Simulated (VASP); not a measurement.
# Ru (Cmcm) in VASP: a series of runs, part 2 of 2

VASP 6.6.1. Earlier steps stand in the parts before.

### 4 Single point, PBEsol (atoms displaced along a vibrational mode, the cell strained)

INCAR

```
SYSTEM = Ru
ALGO = Fast
EDIFF = 1E-6
ENCUT = 520
GGA = PS
ISIF = 2
ISMEAR = 0
LASPH = .True.
LCHARG = .False.
LREAL = .False.
LWAVE = .False.
NBANDS = 21
NELM = 60
PREC = Accurate
SIGMA = 0.15
```

KPOINTS

```
k-points
0
Gamma
  18 18 10
  0 0 0
```

POSCAR

```
Ru
1.0
    2.7972721434      0.0000000000      0.0000000000
   -1.3986360717      2.4225087375      0.0000000000
    0.0000000000      0.0000000000      4.2523798378
Ru
2
Direct
    0.3533605057      0.7067210114      0.2500000000
    0.6466394943      0.2932789886      0.7500000000
```

Potentials or basis: VASP PAW PBE potentials, release 64 (Ru_pv).

Run with:

```console
cat potpaw_PBE.64/Ru_pv/POTCAR > POTCAR
mpirun -np 1 vasp_std > vasp.out
```

OUTCAR:

```text
SYSTEM = Ru
   EDIFF = 1E-6
   ENCUT = 520
   GGA = PS
   ISIF = 2
   ISMEAR = 0
   LASPH = .True.
   LREAL = .False.
   NELM = 60
   PREC = Accurate

 ion  position               nearest neighbor table
   1  0.353  0.707  0.250-   2 2.56   2 2.56   2 2.73   2 2.73   2 2.73   2 2.73
   2  0.647  0.293  0.750-   1 2.56   1 2.56   1 2.73   1 2.73   1 2.73   1 2.73

  LATTYP: Found a hexagonal cell.
 ALAT       =     2.7972721434
 C/A-ratio  =     1.5201881046

  Lattice vectors:

 A1 = (   2.7972721434,   0.0000000000,   0.0000000000)
 A2 = (  -1.3986360717,   2.4225087375,   0.0000000000)
 A3 = (   0.0000000000,   0.0000000000,   4.2523798378)

Analysis of symmetry for initial positions (statically):
=====================================================================
 Subroutine PRICEL returns:
 Original cell was already a primitive cell.

 Routine SETGRP: Setting up the symmetry group for a
 hexagonal supercell.

 Subroutine GETGRP returns: Found  8 space group operations
 (whereof  4 operations were pure point group operations)
 out of a pool of 24 trial point group operations.

The static configuration has the point symmetry C_2h.
 The point group associated with its full space group is D_2h.
[... 161 lines left out ...]

  energy without entropy =      -20.02480339  energy(sigma->0) =      -20.03588347

 E-fermi :  11.6836     XC(G=0): -13.9074

 val. band max:       11.6786330107   @ k =  -0.0556   0.3333   0.0000
 cond. band min:      11.6858349493   @ k =   0.0556   0.0000   0.3000
 fundamental gap:      0.0072019386
 Fermi energy:        11.6836084459

 k-point     1 :       0.0000    0.0000    0.0000
  band No.  band energies     occupation
      1     -31.8201      2.00000
      2     -31.0700      2.00000
      3     -30.9329      2.00000
      4     -30.8469      2.00000
      5     -30.8235      2.00000
      6     -30.7413      2.00000
[... 565 lines left out ...]
     20      22.0258      0.00000
     21      22.0571      0.00000

 [... further k-points ...]

------------------------ aborting loop because EDIFF is reached ----------------------------------------

  FORCE on cell =-STRESS in cart. coord.  units (eV):
  Direction    XX          YY          ZZ          XY          YZ          ZX
  --------------------------------------------------------------------------------------
  -------------------------------------------------------------------------------------
  Total       -4.8116607     -4.1339257     -1.8126188      0.0000000     -0.0000000      0.0000000
  in kB     -267.5305918   -229.8482086   -100.7824548      0.0000000     -0.0000000      0.0000000
  external PRESSURE =    -199.3870850 kB  Pullay stress =       0.0000000 kB

 VOLUME and BASIS-vectors are now :
 -----------------------------------------------------------------------------
  energy-cutoff  :      520.00
  volume of cell :       28.82
      direct lattice vectors                 reciprocal lattice vectors
     2.797272143  0.000000000  0.000000000     0.357491137  0.206397604  0.000000000
    -1.398636072  2.422508737  0.000000000     0.000000000  0.412795209  0.000000000
     0.000000000  0.000000000  4.252379838     0.000000000  0.000000000  0.235162436

 POSITION                                       TOTAL-FORCE (eV/Angst)
 -----------------------------------------------------------------------------------
      0.00000      1.71204      1.06309        -0.000000     -1.119969     -0.000000
      1.39864      0.71047      3.18928         0.000000      1.119969      0.000000
 -----------------------------------------------------------------------------------
    total drift:                                0.000000      0.000000      0.000000

  FREE ENERGIE OF THE ION-ELECTRON SYSTEM (eV)
  ---------------------------------------------------
  free  energy   TOTEN  =       -20.0469635527 eV

  energy  without entropy=      -20.0248033856  energy(sigma->0) =      -20.03588347
```

OSZICAR:

```text
N       E                     dE             d eps       ncg     rms          rms(c)
DAV:   1     0.283878643725E+03    0.28388E+03   -0.17517E+04 22988   0.147E+03
DAV:   2    -0.158711343524E+02   -0.29975E+03   -0.29067E+03 23607   0.441E+02
DAV:   3    -0.216444306910E+02   -0.57733E+01   -0.57372E+01 26692   0.682E+01
DAV:   4    -0.216889239224E+02   -0.44493E-01   -0.44455E-01 29618   0.566E+00
DAV:   5    -0.216894886026E+02   -0.56468E-03   -0.56130E-03 26224   0.555E-01    0.171E+01
RMM:   6    -0.201335036873E+02    0.15560E+01   -0.35121E+00 23387   0.153E+01    0.378E+00
RMM:   7    -0.200559371009E+02    0.77567E-01   -0.35670E-01 25200   0.428E+00    0.835E-01
RMM:   8    -0.200482175854E+02    0.77195E-02   -0.22235E-02 26006   0.143E+00    0.430E-01
RMM:   9    -0.200469198684E+02    0.12977E-02   -0.29284E-03 26416   0.473E-01    0.512E-02
RMM:  10    -0.200469583372E+02   -0.38469E-04   -0.45415E-04 27304   0.191E-01    0.163E-02
RMM:  11    -0.200469641600E+02   -0.58228E-05   -0.73781E-05 29038   0.495E-02    0.732E-03
RMM:  12    -0.200469636565E+02    0.50347E-06   -0.11080E-05 25673   0.195E-02    0.454E-03
RMM:  13    -0.200469635527E+02    0.10379E-06   -0.12760E-06 19197   0.807E-03
   1 F= -.20046964E+02 E0= -.20035883E+02  d E =-.221602E-01
```

stdout:

```text
POSCAR found type information on POSCAR Ru
 POSCAR found :  1 types and       2 ions
 scaLAPACK will be used
 -----------------------------------------------------------------------------
|                                                                             |
|                                                                             |
|     You enforced a specific xc type in the INCAR file but a different       |
|     I HOPE YOU KNOW WHAT YOU ARE DOING!                                     |
|                                                                             |
 -----------------------------------------------------------------------------

 LDA part: xc-table for (Slater+PW92), standard interpolation
 POSCAR, INCAR and KPOINTS ok, starting setup
 FFT: planning ... GRIDC
 FFT: planning ... GRID_SOFT
 FFT: planning ... GRID
 WAVECAR not read
 entering main loop
```

Wall time 96 s (1 thread of Intel Xeon 6975P-C (Granite Rapids), shared host); peak memory 0.35 GiB.

What came out:

* Free energy: -20.0470 eV
* Pressure: -19.9 GPa
* Largest force: 1.120 eV/Å
* Band gap on the k mesh: zero (bands 14 and 15 overlap by 2.47 eV)

Forces in eV/Å, atoms in the order of the input:
```
Ru   0.000 -1.120  0.000
Ru   0.000  1.120  0.000
```

Levels at points of the mesh, in eV from the Fermi level:
```csv
k point,band 11,band 12,band 13,band 14,band 15,band 16,band 17,band 18
"(0.00, 0.00, 0.00)",-2.30,-2.06,-1.94,-1.26,-0.96,0.38,1.60,1.60
"(0.50, 0.00, 0.00)",-1.66,-1.37,-1.34,1.16,1.39,1.73,3.33,5.77
"(0.00, 0.50, 0.00)",-2.46,-2.32,-1.34,0.89,1.66,1.74,4.19,4.89
"(0.00, 0.00, 0.50)",-2.63,-2.63,-2.34,-2.34,0.26,0.26,0.69,0.69
"(0.50, 0.00, 0.50)",-1.10,-1.10,0.16,0.16,1.36,1.36,3.43,3.43
"(0.00, 0.50, 0.50)",-1.06,-1.06,0.99,0.99,1.28,1.28,2.46,2.46
```

Caveat: the cell differs from its parent crystal (atoms displaced along a vibrational mode, the cell strained); the stress differs along the axes, from -27 to -10 GPa; the PAW data sets were made with another functional, which shifts forces and pressure a little.

### 5 Summary

| cell | gap on the mesh (eV) | pressure (GPa) | largest force (eV/Å) |
| --- | --- | --- | --- |
| as given, atomic positions A | none | -18.3 | 1.97 |
| as given, atomic positions B | none | -17.7 | 1.56 |
| as given, atomic positions C | none | -19.9 | 1.12 |

Alike in all rows: task single point; level PBEsol; potentials or basis VASP PAW PBE potentials, release 64 (Ru_pv); no spin polarisation; k mesh 18 × 18 × 10; cutoff (eV) 520; smearing gaussian 0.15 eV.

Caveats: the PAW data sets were made with another functional, which shifts forces and pressure a little; the stress differs along the axes, from -28 to -6 GPa (at least some runs); the stress differs along the axes, from -26 to -6 GPa (at least some runs); the stress differs along the axes, from -27 to -10 GPa (at least some runs).

Absolute energies hang on the potentials; compare differences alone.
